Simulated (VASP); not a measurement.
# ScAl2As3 (P3m1) in VASP: single point with PBE

Aim: the single point of ScAl2As3 with PBE.

All numbers are computed with VASP 6.6.1; they aren't measurements. Logs are shortened: lines on timing, memory, paths and dates and some standing lists are left out, and cuts for length are marked.

## Step 1: The cell of the first run

Symmetry: P3m1, No. 156, trigonal system. Conventional cell: a = 4.002 Å, b = 4.002 Å, c = 10.073 Å, α = 90.00°, β = 90.00°, γ = 120.00°. Within 3.5 Å of Sc (site symmetry 3m) lie 6 As at 2.62 to 3.08 Å and 1 Al at 3.10 Å. Al (site symmetry 3m) has 4 As at 2.44 to 2.55 Å and 1 Sc at 3.10 Å within 3.2 Å. Within 3.2 Å of Al (site symmetry 3m) lie 4 As at 2.42 to 2.47 Å. As (site symmetry 3m) has 3 Al at 2.55 Å and 3 Sc at 3.08 Å within 3.4 Å. As (site symmetry 3m) has 4 Al at 2.44 to 2.47 Å within 3.2 Å. Within 3.2 Å of As (site symmetry 3m) lie 1 Al at 2.42 Å and 3 Sc at 2.62 Å.

## Step 2: Single point, PBE

Input file INCAR:

```
SYSTEM = ScAl2As3
PREC = Accurate
ENCUT = 500
EDIFF = 1E-6
ISMEAR = 0
SIGMA = 0.1
LREAL = .False.
LASPH = .True.
NELM = 120
ALGO = Normal
ISIF = 2
LWAVE = .False.
LCHARG = .False.
GGA = PE
NBANDS = 25
GGA_COMPAT = .False.
```

Input file KPOINTS:

```
Automatic mesh
0
Gamma
  6 6 2
  0 0 0
```

Input file POSCAR:

```
ScAl2As3
1.0
    4.0019325132      0.0000000000      0.0000000000
   -2.0009662566      3.4657752207      0.0000000000
    0.0000000000      0.0000000000     10.0731184914
Sc Al As
1 2 3
Direct
    0.0000000000      0.0000000000      0.0605459109
    0.0000000000      0.0000000000      0.7524470326
    0.3333333333      0.6666666667      0.4241174837
    0.6666666667      0.3333333333      0.8586090776
    0.0000000000      0.0000000000      0.5105011285
    0.3333333333      0.6666666667      0.1837793668
```

Potentials or basis: VASP PAW PBE potentials, release 64 (Sc_sv, Al, As).

Run with:

```bash
$ cat potpaw_PBE.64/Sc_sv/POTCAR potpaw_PBE.64/Al/POTCAR potpaw_PBE.64/As/POTCAR > POTCAR
$ mpirun -np 1 vasp_std > vasp.out
```

OUTCAR:

```text
SYSTEM = ScAl2As3
   PREC = Accurate
   ENCUT = 500
   EDIFF = 1E-6
   ISMEAR = 0
   LREAL = .False.
   LASPH = .True.
   NELM = 120
   ISIF = 2
   GGA = PE

 ion  position               nearest neighbor table
   1  0.000  0.000  0.061-   6 2.62   6 2.62   6 2.62   4 3.08   4 3.08   4 3.08   2 3.10
   2  0.000  0.000  0.752-   5 2.44   4 2.55   4 2.55   4 2.55   1 3.10
   3  0.333  0.667  0.424-   6 2.42   5 2.47   5 2.47   5 2.47
   4  0.667  0.333  0.859-   2 2.55   2 2.55   2 2.55   1 3.08   1 3.08   1 3.08
   5  0.000  0.000  0.511-   2 2.44   3 2.47   3 2.47   3 2.47
   6  0.333  0.667  0.184-   3 2.42   1 2.62   1 2.62   1 2.62

  LATTYP: Found a hexagonal cell.
 ALAT       =     4.0019325132
 C/A-ratio  =     2.5170635582

  Lattice vectors:

 A1 = (   4.0019325132,   0.0000000000,   0.0000000000)
 A2 = (  -2.0009662566,   3.4657752207,   0.0000000000)
 A3 = (   0.0000000000,   0.0000000000,  10.0731184914)

Analysis of symmetry for initial positions (statically):
=====================================================================
 Subroutine PRICEL returns:
 Original cell was already a primitive cell.

 Routine SETGRP: Setting up the symmetry group for a
 hexagonal supercell.

 Subroutine GETGRP returns: Found  6 space group operations
 (whereof  6 operations were pure point group operations)
 out of a pool of 24 trial point group operations.

The static configuration has the point symmetry C_3v.

Analysis of symmetry for dynamics (positions and initial velocities):
=====================================================================
 Subroutine PRICEL returns:
 Original cell was already a primitive cell.

 Routine SETGRP: Setting up the symmetry group for a
 hexagonal supercell.

 Subroutine GETGRP returns: Found  6 space group operations
 (whereof  6 operations were pure point group operations)
 out of a pool of 24 trial point group operations.

The dynamic configuration has the point symmetry C_3v.

 Subroutine INISYM returns: Found  6 space group operations
 (whereof  6 operations are pure point group operations),
 and found     1 'primitive' translations

----------------------------------------------------------------------------------------

                                     Primitive cell

  volume of cell :     139.7121

  direct lattice vectors                    reciprocal lattice vectors
     4.001932513  0.000000000  0.000000000     0.249879276  0.144267867  0.000000000
    -2.000966257  3.465775221  0.000000000     0.000000000  0.288535735  0.000000000
     0.000000000  0.000000000 10.073118491     0.000000000  0.000000000  0.099274123

  length of vectors
     4.001932513  4.001932513 10.073118491     0.288535735  0.288535735  0.099274123

  position of ions in fractional coordinates (direct lattice)
     0.000000000  0.000000000  0.060545911
     0.000000000  0.000000000  0.752447033
     0.333333333  0.666666667  0.424117484
     0.666666667  0.333333333  0.858609078
     0.000000000  0.000000000  0.510501129
     0.333333333  0.666666667  0.183779367

  ion indices of the primitive-cell ions
   primitive index   ion index
                 1           1
                 2           2
                 3           3
                 4           4
                 5           5
                 6           6

----------------------------------------------------------------------------------------

 KPOINTS: Automatic mesh

Automatic generation of k-mesh.
 Grid dimensions read from file:
 generate k-points for:    6    6    2

 Generating k-lattice:

  Cartesian coordinates                     Fractional coordinates (reciprocal lattice)
     0.041646546  0.024044645  0.000000000     0.166666667  0.000000000  0.000000000
     0.000000000  0.048089289  0.000000000     0.000000000  0.166666667  0.000000000
     0.000000000  0.000000000  0.049637061     0.000000000  0.000000000  0.500000000

  Length of vectors
     0.048089289  0.048089289  0.049637061

  Shift w.r.t. Gamma in fractional coordinates (k-lattice)
     0.000000000  0.000000000  0.000000000

 Subroutine IBZKPT returns following result:
 ===========================================

 Found     14 irreducible k-points:

 Following reciprocal coordinates:
            Coordinates               Weight
  0.000000  0.000000  0.000000      1.000000
  0.166667  0.000000  0.000000      6.000000
  0.333333 -0.000000  0.000000      6.000000
  0.500000  0.000000  0.000000      3.000000
  0.166667  0.166667  0.000000      6.000000
  0.333333  0.166667  0.000000     12.000000
  0.333333  0.333333  0.000000      2.000000
  0.000000  0.000000  0.500000      1.000000
  0.166667  0.000000  0.500000      6.000000
  0.333333 -0.000000  0.500000      6.000000
  0.500000  0.000000  0.500000      3.000000
  0.166667  0.166667  0.500000      6.000000
  0.333333  0.166667  0.500000     12.000000
  0.333333  0.333333  0.500000      2.000000
   k-points           NKPTS =     14   k-points in BZ     NKDIM =     14   number of bands    NBANDS=     25
   number of dos      NEDOS =    301   number of ions     NIONS =      6
   total plane-waves  NPLWV =  72000
   dimension x,y,z NGX =    30 NGY =   30 NGZ =   80
   dimension x,y,z NGXF=    60 NGYF=   60 NGZF=  160
   ions per type =               1   2   3
   NGX,Y,Z   is equivalent  to a cutoff of  12.46, 12.46, 13.20 a.u.
   NGXF,Y,Z  is equivalent  to a cutoff of  24.92, 24.92, 26.41 a.u.
 SYSTEM =  ScAl2As3
   PREC   = accura    normal or accurate (medium, high low for compatibility)
   ISTART =      0    job   : 0-new  1-cont  2-samecut
   ICHARG =      2    charge: 1-file 2-atom 10-const
   ISPIN  =      1    spin polarized calculation?
   LNONCOLLINEAR =      F non collinear calculations
   LSORBIT =      F    spin-orbit coupling
   LASPH  =      T    aspherical Exc in radial PAW
   ENCUT  =  500.0 eV  36.75 Ry    6.06 a.u.   7.30  7.30 18.37*2*pi/ulx,y,z
   NELM   =    120;   NELMIN=  2; NELMDL= -5     # of ELM steps
   EDIFF  = 0.1E-05   stopping-criterion for ELM
   LREAL  =      F    real-space projection
   EDIFFG = 0.1E-04   stopping-criterion for IOM
   NSW    =      0    number of steps for IOM
   IBRION =     -1    ionic relax: 0-MD 1-quasi-New 2-CG
   NFREE  =      0    steps in history (QN), initial steepest desc. (CG)
   ISIF   =      2    stress and relaxation
   ISYM   =      2    0-nonsym 1-usesym 2-fastsym
   POTIM  = 0.5000    time-step for ionic-motion
   TEBEG  =    0.0;   TEEND  =   0.0 temperature during run
   PSTRESS=    0.0 pullay stress
   NELECT =      32.0000    total number of electrons
   NUPDOWN=      -1.0000    fix difference up-down
   EMIN   =  10.00;   EMAX   =-10.00  energy-range for DOS
   EFERMI =   0.00;   METHOD = LEGACY
   ISMEAR =     0;   SIGMA  =   0.10  broadening in eV -4-tet -1-fermi 0-gaus
   EFERMI_NEDOS =   21; number of points for ismear=-14 and -15
   IALGO  =     38    algorithm
   IMIX   =      4    mixing-type and parameters
     AMIX     =   0.40;   BMIX     =  1.00
     AMIX_MAG =   1.60;   BMIX_MAG =  1.00
  volume/ion in A,a.u.               =      23.29       157.14
  Fermi-wavevector in a.u.,A,eV,Ry     =   1.001644  1.892833 13.650603  1.003291
  Thomas-Fermi vector in A             =   2.134080
   LORBIT       =      0    0 simple, 1 ext, 2 COOP (PROOUT), +10 PAW based schemes
   GGA     = PE    functional components
   LHFCALC =     F    Hartree Fock is set to
   AEXX    =    0.0000 exact exchange contribution
   IVDW    =     0    specifies the selected vdW correction
   LEPSILON=     F    determine dielectric tensor
   LRPA    =     F    only Hartree local field effects (RPA)
 non-spin polarized calculation
 Gauss-broadening in eV      SIGMA  =   0.10
  energy-cutoff  :      500.00
  volume of cell :      139.71
 maximum number of plane-waves:      3583
 NGX is ok and might be reduce to    30

 number of electron      31.9999994 magnetization

 Free energy of the ion-electron system (eV)
  ---------------------------------------------------
  ext. energy  EPLUGINS =         0.00000000
  ---------------------------------------------------
  free energy    TOTEN  =       -31.42420120 eV

  energy without entropy =      -31.42420119  energy(sigma->0) =      -31.42420120

 E-fermi :   4.2113     XC(G=0):  -9.2110

 val. band max:        3.8553501887   @ k =   0.0000   0.0000   0.0000
 cond. band min:       4.5725971418   @ k =   0.5000   0.0000   0.5000
 fundamental gap:      0.7172469531
 Fermi energy:         4.2112747110

 k-point     1 :       0.0000    0.0000    0.0000
  band No.  band energies     occupation
      1     -45.6263      2.00000
      2     -24.3282      2.00000
      3     -24.2055      2.00000
      4     -24.2055      2.00000
      5      -8.0414      2.00000
      6      -7.3914      2.00000
[... 17 lines left out ...]
     24       8.1336      0.00000
     25       8.2828      0.00000

 k-point     2 :       0.1667    0.0000    0.0000
  band No.  band energies     occupation
      1     -45.6255      2.00000
      2     -24.3260      2.00000
      3     -24.2177      2.00000
      4     -24.2083      2.00000
      5      -7.8050      2.00000
      6      -7.1905      2.00000
[... 17 lines left out ...]
     24       8.0176      0.00000
     25       8.8465      0.00000

 k-point     3 :       0.3333   -0.0000    0.0000
  band No.  band energies     occupation
      1     -45.6240      2.00000
      2     -24.3216      2.00000
      3     -24.2421      2.00000
      4     -24.2138      2.00000
      5      -7.1975      2.00000
      6      -6.7228      2.00000
[... 272 lines left out ...]
 k-point    13 :       0.3333    0.1667    0.5000
  band No.  band energies     occupation
      1     -45.6232      2.00000
      2     -24.3193      2.00000
      3     -24.2483      2.00000
      4     -24.2226      2.00000
      5      -6.7558      2.00000
      6      -6.4871      2.00000
[... 17 lines left out ...]
     24       7.9161      0.00000
     25       8.3129      0.00000

 k-point    14 :       0.3333    0.3333    0.5000
  band No.  band energies     occupation
      1     -45.6228      2.00000
      2     -24.3182      2.00000
      3     -24.2437      2.00000
      4     -24.2348      2.00000
      5      -6.4676      2.00000
      6      -6.3835      2.00000
[... 17 lines left out ...]
     24       8.8525      0.00000
     25       9.4228      0.00000

------------------------ aborting loop because EDIFF is reached ----------------------------------------

  FORCE on cell =-STRESS in cart. coord.  units (eV):
  Direction    XX          YY          ZZ          XY          YZ          ZX
  --------------------------------------------------------------------------------------
  -------------------------------------------------------------------------------------
  Total        0.1150047      0.1150047      0.4023550      0.0000000      0.0000000      0.0000000
  in kB        1.3188403      1.3188403      4.6140879      0.0000000      0.0000000      0.0000000
  external PRESSURE =       2.4172562 kB  Pullay stress =       0.0000000 kB

 VOLUME and BASIS-vectors are now :
 -----------------------------------------------------------------------------
  energy-cutoff  :      500.00
  volume of cell :      139.71
      direct lattice vectors                 reciprocal lattice vectors
     4.001932513  0.000000000  0.000000000     0.249879276  0.144267867  0.000000000
    -2.000966257  3.465775221  0.000000000     0.000000000  0.288535735  0.000000000
     0.000000000  0.000000000 10.073118491     0.000000000  0.000000000  0.099274123

 POSITION                                       TOTAL-FORCE (eV/Angst)
 -----------------------------------------------------------------------------------
      0.00000      0.00000      0.60989        -0.000000     -0.000000     -0.042336
      0.00000      0.00000      7.57949         0.000000      0.000000     -0.008594
     -0.00000      2.31052      4.27219         0.000000     -0.000000     -0.001964
      2.00097      1.15526      8.64887        -0.000000      0.000000      0.030303
      0.00000      0.00000      5.14234         0.000000     -0.000000     -0.005774
     -0.00000      2.31052      1.85123         0.000000     -0.000000      0.028365
 -----------------------------------------------------------------------------------
    total drift:                                0.000000      0.000000      0.001004

  FREE ENERGIE OF THE ION-ELECTRON SYSTEM (eV)
  ---------------------------------------------------
  free  energy   TOTEN  =       -31.4242012014 eV

  energy  without entropy=      -31.4242011914  energy(sigma->0) =      -31.42420120
```

Run time: 51 s. Hardware: 1 thread of Intel Xeon (Emerald Rapids), shared host; peak memory 0.27 GiB.

Results:

* Free energy: -31.4242 eV
* Pressure: 0.2 GPa
* Largest force: 0.042 eV/Å
* Band gap on the k mesh: 0.72 eV (least direct gap 0.99 eV)

Forces on the atoms (eV/Å):
```
Sc   0.000  0.000 -0.042
Al   0.000  0.000 -0.009
Al   0.000  0.000 -0.002
As   0.000  0.000  0.030
As   0.000  0.000 -0.006
As   0.000  0.000  0.028
```

Caveat: semilocal functionals underestimate gaps, and a narrow one can read as zero. A k mesh can miss the band edges.
